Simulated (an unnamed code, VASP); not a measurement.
**Al in VASP and in the unnamed code**

```
CELL_PARAMETERS angstrom
3.22484 0.00000 0.00000
-1.61242 2.79279 0.00000
0.00000 0.00000 4.87456
ATOMIC_POSITIONS crystal
Al 0.33333 0.66667 0.25000
Al 0.66667 0.33333 0.75000
```

Alike in both runs: task single point; functional PBE; k mesh 15 × 15 × 10; occupations gaussian, width 0.1 eV; no spin polarisation.

|  | VASP | unnamed code |
| --- | --- | --- |
| version | VASP 6.6.1 | unnamed code |
| potentials or method | VASP PAW PBE potentials, release 64 (Al) | scalar-relativistic, plane waves, PAW |
| plane-wave cutoff (eV) | 520 | 420 |
| valence electrons in the cell | 6 | 6 |

|  | VASP | unnamed code | unnamed code less VASP |
| --- | --- | --- | --- |
| gap on the k mesh at the Fermi level (eV) | none | none | - |
| pressure (GPa) | -10.5 | -10.4 | +0.01 |
| traceless stress, the component that is largest in VASP (GPa) | 0.78 | 0.79 | +0.004 |

A gap of «none» marks a metal or a gap that the smearing closes.
